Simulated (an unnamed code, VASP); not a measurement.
BeB3P2: VASP beside the unnamed code

```
CELL_PARAMETERS angstrom
3.11005 1.79559 2.39532
-3.11005 1.79559 2.39532
0.00000 -3.59118 2.39532
ATOMIC_POSITIONS crystal
Be 0.50000 0.50000 0.50000
B 0.00000 0.50000 0.00000
B 0.50000 0.00000 0.00000
B 0.00000 0.00000 0.50000
P 0.78495 0.78495 0.78495
P 0.21505 0.21505 0.21505
```

Alike in both runs: functional PBE; k mesh 12 × 12 × 12; occupations gaussian, width 0.1 eV; no spin polarisation.

The unnamed code relaxed the structure, and its values are those at the end. VASP's run is a single point on that final structure, the one shown.

```csv
,VASP,unnamed code
version,VASP 6.6.1,unnamed code
potentials or method,"VASP PAW PBE potentials, release 64 (Be, B, P)","scalar-relativistic, plane waves, PAW"
plane-wave cutoff (eV),520,420
valence electrons in the cell,21,21
```

VASP gave:

```
gap on the k mesh at the Fermi level (eV) : none
pressure (GPa)                            : -0.2
rms of the force components (eV/Å)        : 0.004
```

Question: What did the unnamed code give for the same quantities?

Answer: gap on the k mesh at the Fermi level (eV): none; pressure (GPa): 0.0; rms of the force components (eV/Å): 0.001.

A gap of «none» marks a metal or a gap that the smearing closes. The functional is the same, so the differences come from potentials, cutoffs and numerics.

Run times:

- unnamed code: 79 s of wall time on 1 thread of an Arm Neoverse V1, started by `dft run input.yaml --threads 1 --pin off --max-ram 2048MiB --backend cpu --events-out ev --progress --plain --runs-dir out`.

Each run was timed once on a shared host, so it is rough. The unnamed code's time covers its whole relaxation, of 4 steps. The unnamed code was a development build. These times show the scale of the cost.
